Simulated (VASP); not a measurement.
KCl:

```
K Cl
1.0
     0.00000    3.15680    3.14485
     3.15680    0.00000    3.14485
     3.15680    3.15680    0.00000
K Cl
1 1
Direct
  0.00000 0.00000 0.00000
  0.50000 0.50000 0.50000
```

This cell differs from its parent crystal: biaxial xy strain +0.4%.

Base run:

```yaml
Program: VASP 6.6.1
Functional: r2SCAN
Potentials_or_basis: VASP PAW PBE potentials, release 64 (K_sv, Cl)
Cutoff: 520 eV
k_mesh: 8 × 8 × 8
Occupations: gaussian, width 0.01 eV
Spin: no spin polarisation
```

Its results: band gap on the k mesh 5.81 eV; pressure -0.1 GPa.

Task: The run is repeated on the same cell with these changes: functional from r2SCAN to PBE; occupations from gaussian, width 0.01 eV to fermi-dirac, width 0.02 eV. What comes out?

Result: Band gap on the k mesh 5.16 eV; pressure 0.7 GPa.

Caveats: the PAW data sets were made with another functional, which shifts forces and pressure a little (at least some runs).

A k mesh can miss the band edges.

Wall-clock times with 2 atoms in the input: PBE single point, 27 s; r2SCAN single point, 1.9 min. They ran on one MPI rank of Intel Xeon 6975P-C (Granite Rapids). The times give a sense of scale, and aren't a controlled comparison. The hosts were shared with other jobs, which can slow a run.
